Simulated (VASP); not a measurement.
# AlGa2N3 (P3m1) in VASP: settings compared

Aim: see how the results for AlGa2N3 move with the level of theory and the settings. Levels: PBE, r2SCAN. Tasks: single point, relaxation of cell and atoms.

All numbers are computed with VASP 6.6.1; they aren't measurements. Logs are shortened: lines on timing, memory, paths and dates and some standing lists are left out, and cuts for length are marked.

## Step 1: The cell of the first run

The structure is trigonal, space group P3m1 (No. 156). Conventional cell: a = 3.150 Å, b = 3.150 Å, c = 7.718 Å, α = 90.00°, β = 90.00°, γ = 120.00°. Al (site symmetry 3m) has 4 N at 1.88 to 1.91 Å within 2.5 Å. Ga (site symmetry 3m) has 4 N at 1.94 to 1.96 Å within 2.6 Å. Ga (site symmetry 3m) has 4 N at 1.94 Å within 2.6 Å. N (site symmetry 3m) has 3 Al at 1.91 Å and 1 Ga at 1.96 Å within 2.5 Å. N (site symmetry 3m) has 4 Ga at 1.94 Å within 2.6 Å. Within 2.5 Å of N (site symmetry 3m) lie 1 Al at 1.88 Å and 3 Ga at 1.94 Å.

## Step 2: Single point, PBE

The input, INCAR:

```
ALGO     = Normal         # electronic algorithm
EDIFF    = 1E-6           # SCF threshold, eV
ENCUT    = 520            # plane-wave cutoff, eV
GGA      = PE             # functional
ISIF     = 2              # what is computed and relaxed
ISMEAR   = -1             # smearing method
LASPH    = True           # aspherical terms in the spheres
LCHARG   = False          # write CHGCAR
LREAL    = False          # projectors in reciprocal space
LWAVE    = False          # write WAVECAR
NBANDS   = 31             # bands
NELM     = 100            # most SCF steps
PREC     = Accurate       # precision mode
SIGMA    = 0.02           # smearing width, eV
```

The input, KPOINTS:

```
k-points
0
Gamma
  12 12 4
```

The input, POSCAR:

```
AlGa2N3
1.0
    3.1504248051      0.0000000000      0.0000000000
   -1.5752124025      2.7283479139      0.0000000000
    0.0000000000      0.0000000000      7.7184207117
Al Ga N
1 2 3
Direct
    0.0000000000      0.0000000000     -0.0002595816
    0.6666666667      0.3333333333      0.6691845296
    0.3333333333      0.6666666667      0.3310427079
    0.6666666667      0.3333333333      0.9230950450
    0.3333333333      0.6666666667      0.5830147739
    0.0000000000      0.0000000000      0.2439225251
```

Potentials or basis: VASP PAW PBE potentials, release 64 (Al, Ga_d, N).

The run is started by

```sh
$ cat potpaw_PBE.64/Al/POTCAR potpaw_PBE.64/Ga_d/POTCAR potpaw_PBE.64/N/POTCAR > POTCAR
$ mpirun -np 1 vasp_std > vasp.out
```

OUTCAR:

```text
EDIFF = 1E-6
   ENCUT = 520
   GGA = PE
   ISIF = 2
   ISMEAR = -1
   LASPH = True
   LREAL = False
   NELM = 100
   PREC = Accurate

 ion  position               nearest neighbor table
   1  0.000  0.000  1.000-   6 1.88   4 1.91   4 1.91   4 1.91   2 3.13   2 3.13   2 3.13   3 3.14
                             3 3.14   3 3.14
   2  0.667  0.333  0.669-   5 1.94   5 1.94   5 1.94   4 1.96   1 3.13   1 3.13   1 3.13
   3  0.333  0.667  0.331-   6 1.94   6 1.94   6 1.94   5 1.94   1 3.14   1 3.14   1 3.14
   4  0.667  0.333  0.923-   1 1.91   1 1.91   1 1.91   2 1.96
   5  0.333  0.667  0.583-   2 1.94   2 1.94   2 1.94   3 1.94
   6  0.000  0.000  0.244-   1 1.88   3 1.94   3 1.94   3 1.94

  LATTYP: Found a hexagonal cell.
 ALAT       =     3.1504248051
 C/A-ratio  =     2.4499618906

  Lattice vectors:

 A1 = (   3.1504248051,   0.0000000000,   0.0000000000)
 A2 = (  -1.5752124025,   2.7283479139,   0.0000000000)
 A3 = (   0.0000000000,   0.0000000000,   7.7184207117)

Analysis of symmetry for initial positions (statically):
=====================================================================
 Subroutine PRICEL returns:
 Original cell was already a primitive cell.

 Routine SETGRP: Setting up the symmetry group for a
 hexagonal supercell.

 Subroutine GETGRP returns: Found  6 space group operations
 (whereof  6 operations were pure point group operations)
 out of a pool of 24 trial point group operations.

The static configuration has the point symmetry C_3v.

Analysis of symmetry for dynamics (positions and initial velocities):
=====================================================================
 Subroutine PRICEL returns:
 Original cell was already a primitive cell.

 Routine SETGRP: Setting up the symmetry group for a
 hexagonal supercell.

 Subroutine GETGRP returns: Found  6 space group operations
 (whereof  6 operations were pure point group operations)
 out of a pool of 24 trial point group operations.

The dynamic configuration has the point symmetry C_3v.

 Subroutine INISYM returns: Found  6 space group operations
 (whereof  6 operations are pure point group operations),
 and found     1 'primitive' translations

----------------------------------------------------------------------------------------

                                     Primitive cell

  volume of cell :      66.3433

  direct lattice vectors                    reciprocal lattice vectors
     3.150424805  0.000000000  0.000000000     0.317417511  0.183261085  0.000000000
    -1.575212403  2.728347914  0.000000000     0.000000000  0.366522171  0.000000000
     0.000000000  0.000000000  7.718420712     0.000000000  0.000000000  0.129560183

  length of vectors
     3.150424805  3.150424805  7.718420712     0.366522171  0.366522171  0.129560183

  position of ions in fractional coordinates (direct lattice)
     0.000000000  0.000000000  0.999740418
     0.666666667  0.333333333  0.669184530
     0.333333333  0.666666667  0.331042708
     0.666666667  0.333333333  0.923095045
     0.333333333  0.666666667  0.583014774
     0.000000000  0.000000000  0.243922525

  ion indices of the primitive-cell ions
   primitive index   ion index
                 1           1
                 2           2
                 3           3
                 4           4
                 5           5
                 6           6

----------------------------------------------------------------------------------------

 KPOINTS: k-points

Automatic generation of k-mesh.
 Grid dimensions read from file:
 generate k-points for:   12   12    4

 Generating k-lattice:

  Cartesian coordinates                     Fractional coordinates (reciprocal lattice)
     0.026451459  0.015271757  0.000000000     0.083333333  0.000000000  0.000000000
     0.000000000  0.030543514  0.000000000     0.000000000  0.083333333  0.000000000
     0.000000000  0.000000000  0.032390046     0.000000000  0.000000000  0.250000000

  Length of vectors
     0.030543514  0.030543514  0.032390046

  Shift w.r.t. Gamma in fractional coordinates (k-lattice)
     0.000000000  0.000000000  0.000000000

 Subroutine IBZKPT returns following result:
 ===========================================

 Found     69 irreducible k-points:

 Following reciprocal coordinates:
            Coordinates               Weight
  0.000000  0.000000  0.000000      1.000000
  0.083333  0.000000  0.000000      6.000000
  0.166667 -0.000000  0.000000      6.000000
  0.250000  0.000000  0.000000      6.000000
  0.333333  0.000000  0.000000      6.000000
  0.416667  0.000000  0.000000      6.000000
[... 16 lines left out ...]
  0.166667 -0.000000  0.250000      6.000000
  0.000000  0.166667  0.250000      6.000000
 [... further k-points ...]
   k-points           NKPTS =     69   k-points in BZ     NKDIM =     69   number of bands    NBANDS=     31
   number of dos      NEDOS =    301   number of ions     NIONS =      6
   total plane-waves  NPLWV =  34560
   dimension x,y,z NGX =    24 NGY =   24 NGZ =   60
   dimension x,y,z NGXF=    48 NGYF=   48 NGZF=  120
   ions per type =               1   2   3
   NGX,Y,Z   is equivalent  to a cutoff of  12.66, 12.66, 12.92 a.u.
   NGXF,Y,Z  is equivalent  to a cutoff of  25.33, 25.33, 25.85 a.u.
 SYSTEM =  unknown system
   PREC   = accura    normal or accurate (medium, high low for compatibility)
   ISTART =      0    job   : 0-new  1-cont  2-samecut
   ICHARG =      2    charge: 1-file 2-atom 10-const
   ISPIN  =      1    spin polarized calculation?
   LNONCOLLINEAR =      F non collinear calculations
   LSORBIT =      F    spin-orbit coupling
   LASPH  =      T    aspherical Exc in radial PAW
   ENCUT  =  520.0 eV  38.22 Ry    6.18 a.u.   5.86  5.86 14.35*2*pi/ulx,y,z
   NELM   =    100;   NELMIN=  2; NELMDL= -5     # of ELM steps
   EDIFF  = 0.1E-05   stopping-criterion for ELM
   LREAL  =      F    real-space projection
   EDIFFG = 0.1E-04   stopping-criterion for IOM
   NSW    =      0    number of steps for IOM
   IBRION =     -1    ionic relax: 0-MD 1-quasi-New 2-CG
   NFREE  =      0    steps in history (QN), initial steepest desc. (CG)
   ISIF   =      2    stress and relaxation
   ISYM   =      2    0-nonsym 1-usesym 2-fastsym
   POTIM  = 0.5000    time-step for ionic-motion
   TEBEG  =    0.0;   TEEND  =   0.0 temperature during run
   PSTRESS=    0.0 pullay stress
   NELECT =      44.0000    total number of electrons
   NUPDOWN=      -1.0000    fix difference up-down
   EMIN   =  10.00;   EMAX   =-10.00  energy-range for DOS
   EFERMI =   0.00;   METHOD = LEGACY
   ISMEAR =    -1;   SIGMA  =   0.02  broadening in eV -4-tet -1-fermi 0-gaus
   EFERMI_NEDOS =   21; number of points for ismear=-14 and -15
   IALGO  =     38    algorithm
   IMIX   =      4    mixing-type and parameters
     AMIX     =   0.40;   BMIX     =  1.00
     AMIX_MAG =   1.60;   BMIX_MAG =  1.00
  volume/ion in A,a.u.               =      11.06        74.62
  Fermi-wavevector in a.u.,A,eV,Ry     =   1.427666  2.697898 27.731806  2.038230
  Thomas-Fermi vector in A             =   2.547811
   LORBIT       =      0    0 simple, 1 ext, 2 COOP (PROOUT), +10 PAW based schemes
   GGA     = PE    functional components
[... 5 lines left out ...]
 non-spin polarized calculation
  energy-cutoff  :      520.00
  volume of cell :       66.34
 maximum number of plane-waves:      1811
   NGX = 11   NGY = 11   NGZ = 29

 number of electron      44.0000017 magnetization

 Free energy of the ion-electron system (eV)
  ---------------------------------------------------
  ext. energy  EPLUGINS =         0.00000000
  ---------------------------------------------------
  free energy    TOTEN  =       -39.08180075 eV

  energy without entropy =      -39.08180075  energy(sigma->0) =      -39.08180075

 E-fermi :   6.1274     XC(G=0): -11.4606

 val. band max:        5.6752982116   @ k =   0.0000   0.0000   0.0000
 cond. band min:       8.0264397494   @ k =   0.0000   0.0000   0.0000
 fundamental gap:      2.3511415378
 Fermi energy:         6.1274067610

 k-point     1 :       0.0000    0.0000    0.0000
  band No.  band energies     occupation
      1     -10.1528      2.00000
      2      -9.4301      2.00000
      3      -8.9139      2.00000
      4      -7.6328      2.00000
      5      -7.6328      2.00000
      6      -7.5530      2.00000
[... 23 lines left out ...]
     30      16.7255      0.00000
     31      16.7318      0.00000

 k-point     2 :       0.0833    0.0000    0.0000
  band No.  band energies     occupation
      1     -10.0789      2.00000
      2      -9.3949      2.00000
      3      -8.8728      2.00000
      4      -7.6205      2.00000
      5      -7.6195      2.00000
      6      -7.5487      2.00000
[... 23 lines left out ...]
     30      16.4112      0.00000
     31      16.4966      0.00000

 k-point     3 :       0.1667   -0.0000    0.0000
  band No.  band energies     occupation
      1      -9.8770      2.00000
      2      -9.3033      2.00000
      3      -8.7643      2.00000
      4      -7.5886      2.00000
      5      -7.5779      2.00000
      6      -7.5236      2.00000
[... 23 lines left out ...]
     30      16.2440      0.00000
     31      16.7522      0.00000

 k-point     4 :       0.2500    0.0000    0.0000
  band No.  band energies     occupation
      1      -9.6120      2.00000
      2      -9.1883      2.00000
      3      -8.6203      2.00000
      4      -7.5511      2.00000
      5      -7.5460      2.00000
      6      -7.4515      2.00000
[... 635 lines left out ...]
     30      16.3815      0.00000
     31      16.6265      0.00000

 k-point    23 :       0.1667   -0.0000    0.2500
  band No.  band energies     occupation
      1      -9.8127      2.00000
      2      -9.3861      2.00000
      3      -8.7671      2.00000
      4      -7.5887      2.00000
      5      -7.5799      2.00000
      6      -7.5277      2.00000
[... 23 lines left out ...]
     30      16.4381      0.00000
     31      16.9570      0.00000

 k-point    24 :       0.0000    0.1667    0.2500
  band No.  band energies     occupation
      1      -9.8180      2.00000
      2      -9.3778      2.00000
      3      -8.7671      2.00000
      4      -7.5886      2.00000
      5      -7.5717      2.00000
      6      -7.5223      2.00000
[... 23 lines left out ...]
     30      16.3629      0.00000
     31      16.6874      0.00000

 [... further k-points ...]
[... 5 lines left out ...]
  --------------------------------------------------------------------------------------
  -------------------------------------------------------------------------------------
  Total        2.3454170      2.3454170      2.3391098      0.0000000      0.0000000      0.0000000
  in kB       56.6413157     56.6413157     56.4889974      0.0000000      0.0000000      0.0000000
  external PRESSURE =      56.5905429 kB  Pullay stress =       0.0000000 kB

 VOLUME and BASIS-vectors are now :
 -----------------------------------------------------------------------------
  energy-cutoff  :      520.00
  volume of cell :       66.34
      direct lattice vectors                 reciprocal lattice vectors
     3.150424805  0.000000000  0.000000000     0.317417511  0.183261085  0.000000000
    -1.575212403  2.728347914  0.000000000     0.000000000  0.366522171  0.000000000
     0.000000000  0.000000000  7.718420712     0.000000000  0.000000000  0.129560183

 POSITION                                       TOTAL-FORCE (eV/Angst)
 -----------------------------------------------------------------------------------
      0.00000      0.00000      7.71642        -0.000000      0.000000     -0.014986
      1.57521      0.90945      5.16505         0.000000      0.000000      0.028954
     -0.00000      1.81890      2.55513         0.000000      0.000000     -0.016618
      1.57521      0.90945      7.12484         0.000000     -0.000000      0.098538
     -0.00000      1.81890      4.49995        -0.000000      0.000000     -0.012322
      0.00000      0.00000      1.88270        -0.000000      0.000000     -0.083566
 -----------------------------------------------------------------------------------
    total drift:                               -0.000002     -0.000000     -0.000241

  FREE ENERGIE OF THE ION-ELECTRON SYSTEM (eV)
  ---------------------------------------------------
  free  energy   TOTEN  =       -39.0818007537 eV

  energy  without entropy=      -39.0818007537  energy(sigma->0) =      -39.08180075
```

Run time: 1.9 min. Hardware: 1 thread of Intel Xeon Platinum 8488C (Sapphire Rapids), shared host; peak memory 0.25 GiB.

Results:

```yaml
Free_energy: -39.0818 eV
Pressure: 5.7 GPa
Largest_force: 0.099 eV/Å
Band_gap_on_the_k_mesh: 2.35 eV
```

Forces on the atoms (eV/Å):
```
Al   0.000  0.000 -0.015
Ga   0.000  0.000  0.029
Ga   0.000  0.000 -0.017
N    0.000  0.000  0.099
N    0.000  0.000 -0.012
N    0.000  0.000 -0.084
```

Caveat: the cell stands under pressure.

(Continued in part 2 of 2.)
